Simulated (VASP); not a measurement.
# Cr (Im-3m) in VASP: further runs

Runs on Cr. Level: LDA. Tasks: single point.

Everything below comes from runs of VASP 6.6.1. Logs are shortened: lines on timing, memory, paths and dates and some standing lists are left out, and cuts for length are marked.

### Step 1. The cell of the first run

The structure is cubic, space group Im-3m (No. 229). Conventional cell: a = 2.788 Å, b = 2.788 Å, c = 2.788 Å, α = 90.00°, β = 90.00°, γ = 90.00°. Cr (site symmetry m-3m) has 14 Cr at 2.41 to 2.79 Å within 3.2 Å.

### Step 2. Single point, LDA

Input file INCAR:

```
SYSTEM = Cr
PREC = Accurate
ENCUT = 500
EDIFF = 1E-6
ISMEAR = 0
SIGMA = 0.3
LREAL = .FALSE.
LASPH = .TRUE.
NELM = 120
ALGO = Normal
ISIF = 2
LWAVE = .FALSE.
LCHARG = .FALSE.
NBANDS = 12
GGA_COMPAT = .FALSE.
```

Input file KPOINTS:

```
regular mesh
0
G
  16 16 16
  0 0 0
```

Input file POSCAR:

```
Cr
1.0
   -1.3942485114      1.3942485114      1.3942485114
    1.3942485114     -1.3942485114      1.3942485114
    1.3942485114      1.3942485114     -1.3942485114
Cr
1
Direct
    0.0000000000      0.0000000000      0.0000000000
```

Potentials or basis: VASP PAW LDA potentials, release 64 (Cr_pv).

On the command line:

```console
$ cat potpaw_LDA.64/Cr_pv/POTCAR > POTCAR
$ mpirun -np 1 vasp_std > vasp.out
```

OUTCAR:

```text
SYSTEM = Cr
   PREC = Accurate
   ENCUT = 500
   EDIFF = 1E-6
   ISMEAR = 0
   LREAL = .FALSE.
   LASPH = .TRUE.
   NELM = 120
   ISIF = 2

 ion  position               nearest neighbor table
   1  0.000  0.000  0.000-

  LATTYP: Found a body centered cubic cell.
 ALAT       =     2.7884970228

  Lattice vectors:

 A1 = (  -1.3942485114,   1.3942485114,   1.3942485114)
 A2 = (   1.3942485114,  -1.3942485114,   1.3942485114)
 A3 = (   1.3942485114,   1.3942485114,  -1.3942485114)

Analysis of symmetry for initial positions (statically):
=====================================================================
 Subroutine PRICEL returns:
 Original cell was already a primitive cell.

 Routine SETGRP: Setting up the symmetry group for a
 body centered cubic supercell.

 Subroutine GETGRP returns: Found 48 space group operations
 (whereof 48 operations were pure point group operations)
 out of a pool of 48 trial point group operations.

The static configuration has the point symmetry O_h .

Analysis of symmetry for dynamics (positions and initial velocities):
=====================================================================
 Subroutine PRICEL returns:
 Original cell was already a primitive cell.

 Routine SETGRP: Setting up the symmetry group for a
 body centered cubic supercell.

 Subroutine GETGRP returns: Found 48 space group operations
 (whereof 48 operations were pure point group operations)
 out of a pool of 48 trial point group operations.

The dynamic configuration has the point symmetry O_h .

 Subroutine INISYM returns: Found 48 space group operations
 (whereof 48 operations are pure point group operations),
 and found     1 'primitive' translations

----------------------------------------------------------------------------------------

                                     Primitive cell

  volume of cell :      10.8413

  direct lattice vectors                    reciprocal lattice vectors
    -1.394248511  1.394248511  1.394248511     0.000000000  0.358616126  0.358616126
     1.394248511 -1.394248511  1.394248511     0.358616126  0.000000000  0.358616126
     1.394248511  1.394248511 -1.394248511     0.358616126  0.358616126  0.000000000

  length of vectors
     2.414909260  2.414909260  2.414909260     0.507159789  0.507159789  0.507159789

  position of ions in fractional coordinates (direct lattice)
     0.000000000  0.000000000  0.000000000

  ion indices of the primitive-cell ions
   primitive index   ion index
                 1           1

----------------------------------------------------------------------------------------

 KPOINTS: regular mesh

Automatic generation of k-mesh.
 Grid dimensions read from file:
 generate k-points for:   16   16   16

 Generating k-lattice:

  Cartesian coordinates                     Fractional coordinates (reciprocal lattice)
     0.000000000  0.022413508  0.022413508     0.062500000  0.000000000  0.000000000
     0.022413508  0.000000000  0.022413508     0.000000000  0.062500000  0.000000000
     0.022413508  0.022413508  0.000000000     0.000000000  0.000000000  0.062500000

  Length of vectors
     0.031697487  0.031697487  0.031697487

  Shift w.r.t. Gamma in fractional coordinates (k-lattice)
     0.000000000  0.000000000  0.000000000

 Subroutine IBZKPT returns following result:
 ===========================================

 Found    145 irreducible k-points:

 Following reciprocal coordinates:
            Coordinates               Weight
  0.000000  0.000000  0.000000      1.000000
  0.062500  0.000000  0.000000     12.000000
  0.125000  0.000000  0.000000     12.000000
  0.187500  0.000000  0.000000     12.000000
  0.250000  0.000000  0.000000     12.000000
  0.312500  0.000000  0.000000     12.000000
[... 16 lines left out ...]
  0.187500  0.187500  0.000000     24.000000
  0.250000  0.187500  0.000000     48.000000
 [... further k-points ...]
   k-points           NKPTS =    145   k-points in BZ     NKDIM =    145   number of bands    NBANDS=     12
   number of dos      NEDOS =    301   number of ions     NIONS =      1
   total plane-waves  NPLWV =   5832
   dimension x,y,z NGX =    18 NGY =   18 NGZ =   18
   dimension x,y,z NGXF=    36 NGYF=   36 NGZF=   36
   ions per type =               1
   NGX,Y,Z   is equivalent  to a cutoff of  12.39, 12.39, 12.39 a.u.
   NGXF,Y,Z  is equivalent  to a cutoff of  24.78, 24.78, 24.78 a.u.
 SYSTEM =  Cr
   PREC   = accura    normal or accurate (medium, high low for compatibility)
   ISTART =      0    job   : 0-new  1-cont  2-samecut
   ICHARG =      2    charge: 1-file 2-atom 10-const
   ISPIN  =      1    spin polarized calculation?
   LNONCOLLINEAR =      F non collinear calculations
   LSORBIT =      F    spin-orbit coupling
   LASPH  =      T    aspherical Exc in radial PAW
   ENCUT  =  500.0 eV  36.75 Ry    6.06 a.u.   4.40  4.40  4.40*2*pi/ulx,y,z
   NELM   =    120;   NELMIN=  2; NELMDL= -5     # of ELM steps
   EDIFF  = 0.1E-05   stopping-criterion for ELM
   LREAL  =      F    real-space projection
   EDIFFG = 0.1E-04   stopping-criterion for IOM
   NSW    =      0    number of steps for IOM
   IBRION =     -1    ionic relax: 0-MD 1-quasi-New 2-CG
   NFREE  =      0    steps in history (QN), initial steepest desc. (CG)
   ISIF   =      2    stress and relaxation
   ISYM   =      2    0-nonsym 1-usesym 2-fastsym
   POTIM  = 0.5000    time-step for ionic-motion
   TEBEG  =    0.0;   TEEND  =   0.0 temperature during run
   PSTRESS=    0.0 pullay stress
   NELECT =      12.0000    total number of electrons
   NUPDOWN=      -1.0000    fix difference up-down
   EMIN   =  10.00;   EMAX   =-10.00  energy-range for DOS
   EFERMI =   0.00;   METHOD = LEGACY
   ISMEAR =     0;   SIGMA  =   0.30  broadening in eV -4-tet -1-fermi 0-gaus
   EFERMI_NEDOS =   21; number of points for ismear=-14 and -15
   IALGO  =     38    algorithm
   IMIX   =      4    mixing-type and parameters
     AMIX     =   0.40;   BMIX     =  1.00
     AMIX_MAG =   1.60;   BMIX_MAG =  1.00
  volume/ion in A,a.u.               =      10.84        73.16
  Fermi-wavevector in a.u.,A,eV,Ry     =   1.693460  3.200176 39.018901  2.867808
  Thomas-Fermi vector in A             =   2.774862
   LORBIT       =      0    0 simple, 1 ext, 2 COOP (PROOUT), +10 PAW based schemes
   GGA     = CA    functional components
   LHFCALC =     F    Hartree Fock is set to
   AEXX    =    0.0000 exact exchange contribution
   IVDW    =     0    specifies the selected vdW correction
   LEPSILON=     F    determine dielectric tensor
   LRPA    =     F    only Hartree local field effects (RPA)
 non-spin polarized calculation
 Gauss-broadening in eV      SIGMA  =   0.30
  energy-cutoff  :      500.00
  volume of cell :       10.84
 maximum number of plane-waves:       285
 NGX is ok and might be reduce to    18
   NGX =  9   NGY =  9   NGZ =  9

 number of electron      12.0000011 magnetization

 Free energy of the ion-electron system (eV)
  ---------------------------------------------------
  ext. energy  EPLUGINS =         0.00000000
  ---------------------------------------------------
  free energy    TOTEN  =       -10.64526392 eV

  energy without entropy =      -10.61482043  energy(sigma->0) =      -10.63004217

 E-fermi :  11.7145     XC(G=0): -14.3769

 val. band max:       11.6988133646   @ k =  -0.2500   0.2500   0.1250
 cond. band min:      11.7485527708   @ k =   0.3750   0.0625   0.0625
 fundamental gap:      0.0497394063
 Fermi energy:        11.7144723600

 k-point     1 :       0.0000    0.0000    0.0000
  band No.  band energies     occupation
      1     -30.5075      2.00000
      2     -30.5075      2.00000
      3     -30.5075      2.00000
      4       3.7269      2.00000
      5      10.7282      2.00000
      6      10.7282      2.00000
      7      10.7282      2.00000
      8      12.9075      0.00000
      9      12.9075      0.00000
     10      17.1247      0.00000
     11      34.5530      0.00000
     12      34.5530      0.00000

 k-point     2 :       0.0625    0.0000    0.0000
  band No.  band energies     occupation
      1     -30.5541      2.00000
      2     -30.5216      2.00000
      3     -30.5081      2.00000
      4       3.9091      2.00000
      5      10.6548      2.00000
      6      10.7162      2.00000
      7      10.8561      1.99995
      8      12.8245      0.00000
      9      12.9125      0.00000
     10      17.1245      0.00000
     11      34.2093      0.00000
     12      34.5209      0.00000

 k-point     3 :       0.1250    0.0000    0.0000
  band No.  band energies     occupation
      1     -30.6847      2.00000
      2     -30.5612      2.00000
      3     -30.5092      2.00000
      4       4.4334      2.00000
      5      10.4503      2.00000
      6      10.6546      2.00000
      7      11.2292      1.97783
      8      12.6469      0.00001
      9      12.9307      0.00000
     10      17.1244      0.00000
     11      33.1914      0.00000
     12      34.2617      0.00000
[... 286 lines left out ...]
 k-point    23 :       0.1875    0.1875    0.0000
  band No.  band energies     occupation
      1     -31.2921      2.00000
      2     -30.7770      2.00000
      3     -30.5899      2.00000
      4       7.3104      2.00000
      5       9.5377      2.00000
      6       9.8754      2.00000
      7      12.4092      0.00106
      8      13.3081      0.00000
      9      14.1392      0.00000
     10      17.1242      0.00000
     11      28.2860      0.00000
     12      29.1268      0.00000

 k-point    24 :       0.2500    0.1875    0.0000
  band No.  band energies     occupation
      1     -31.4076      2.00000
      2     -30.8715      2.00000
      3     -30.6048      2.00000
      4       7.8069      2.00000
      5       9.3014      2.00000
      6      10.0183      2.00000
      7      12.5590      0.00007
      8      13.4106      0.00000
      9      15.2799      0.00000
     10      17.1241      0.00000
     11      26.2918      0.00000
     12      27.9219      0.00000

 [... further k-points ...]
[... 5 lines left out ...]
  --------------------------------------------------------------------------------------
  -------------------------------------------------------------------------------------
  Total        0.0050408      0.0050408      0.0050408      0.0000000      0.0000000      0.0000000
  in kB        0.7449527      0.7449527      0.7449527      0.0000000      0.0000000      0.0000000
  external PRESSURE =       0.7449527 kB  Pullay stress =       0.0000000 kB

 VOLUME and BASIS-vectors are now :
 -----------------------------------------------------------------------------
  energy-cutoff  :      500.00
  volume of cell :       10.84
      direct lattice vectors                 reciprocal lattice vectors
    -1.394248511  1.394248511  1.394248511     0.000000000  0.358616126  0.358616126
     1.394248511 -1.394248511  1.394248511     0.358616126  0.000000000  0.358616126
     1.394248511  1.394248511 -1.394248511     0.358616126  0.358616126  0.000000000

 POSITION                                       TOTAL-FORCE (eV/Angst)
 -----------------------------------------------------------------------------------
      0.00000      0.00000      0.00000        -0.000000     -0.000000      0.000000
 -----------------------------------------------------------------------------------
    total drift:                                0.000000     -0.000000      0.000000

  FREE ENERGIE OF THE ION-ELECTRON SYSTEM (eV)
  ---------------------------------------------------
  free  energy   TOTEN  =       -10.6452639212 eV

  energy  without entropy=      -10.6148204278  energy(sigma->0) =      -10.63004217
```

It took 22 s on 1 thread of AMD EPYC 7R13, shared host; peak memory 0.09 GiB.

What came out:

| Property | Result |
| --- | --- |
| Free energy | -10.6453 eV |
| Pressure | 0.1 GPa |
| Band gap on the k mesh | zero (bands 6 and 7 overlap by 3.70 eV) |

Levels at points of the mesh, in eV from the Fermi level:
| k point | band 2 | band 3 | band 4 | band 5 | band 6 | band 7 | band 8 | band 9 | band 10 | band 11 |
| --- | --- | --- | --- | --- | --- | --- | --- | --- | --- | --- |
| (0.00, 0.00, 0.00) | -42.22 | -42.22 | -7.99 | -0.99 | -0.99 | -0.99 | 1.19 | 1.19 | 5.41 | 22.84 |
| (0.50, 0.00, 0.00) | -42.58 | -42.23 | -4.75 | -2.68 | 1.23 | 1.40 | 1.57 | 3.15 | 5.41 | 10.76 |
| (0.50, 0.50, 0.50) | -43.00 | -43.00 | -4.74 | -4.74 | 2.72 | 2.72 | 2.72 | 5.41 | 11.22 | 11.22 |

Caveat: so wide a smearing shifts energies and pressures; an empty level that is flat over the whole mesh can mark a ghost state of the potentials, or a narrow d or f band; the run has no spin polarisation. Spin polarisation is off, so any magnetic state and its effect on volume and gap are missing.

(Continued in part 2 of 3.)
